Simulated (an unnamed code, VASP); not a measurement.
# KScSe2 in VASP and in the unnamed code

```
K Se Sc
1.0
     4.21924    0.00000    0.00000
     0.00000    4.21924    0.00000
     0.00000    0.00000   12.30910
K Se Sc
2 4 2
Direct
  0.50000 0.00000 0.88911
  0.00000 0.50000 0.11089
  0.50000 0.00000 0.17476
  0.00000 0.50000 0.39783
  0.50000 0.00000 0.60217
  0.00000 0.50000 0.82524
  0.50000 0.00000 0.37468
  0.00000 0.50000 0.62532
```

Alike in both runs: task single point; functional r2SCAN; k mesh 6 × 6 × 2; no spin polarisation.

|  | VASP | unnamed code |
| --- | --- | --- |
| version | VASP 6.6.1 | unnamed code |
| potentials or method | VASP PAW PBE potentials, release 64 (K_sv, Se, Sc_sv) | plane waves, PAW |
| plane-wave cutoff (eV) | 520 | 500 |
| occupations | gaussian, width 0.01 eV | fixed |
| valence electrons in the cell | 64 | 104 |

|  | VASP | unnamed code | unnamed code less VASP |
| --- | --- | --- | --- |
| gap on the k mesh at the Fermi level (eV) | 0.69 | 0.69 | +0.002 |
| pressure (GPa) | -1.3 | -1.4 | -0.13 |
| rms of the force components (eV/Å) | 0.063 | 0.077 | +0.0137 |

VASP's potentials were made for PBE, not for r2SCAN. VASP's potentials hold 64 valence electrons a cell and the unnamed code's 104, so a difference there can come from the potentials and not from the codes.

How long it took:

|  | VASP | unnamed code |
| --- | --- | --- |
| wall time | not given | 17 s |
| run on | 1 core | 2 threads |
| processor | virtual AMD Turin | Arm Neoverse V1 |
| launch command | `mpirun -np 1 vasp_std > vasp.out` | `dft run input.yaml --threads 2 --pin off --max-ram 3686MiB --backend cpu --events-out ev --progress --plain --runs-dir out` |

Each run was timed once on a host shared with other jobs, which can slow it. A time includes anything else that the run computed. The unnamed code was a development build. These times show the scale of the cost.
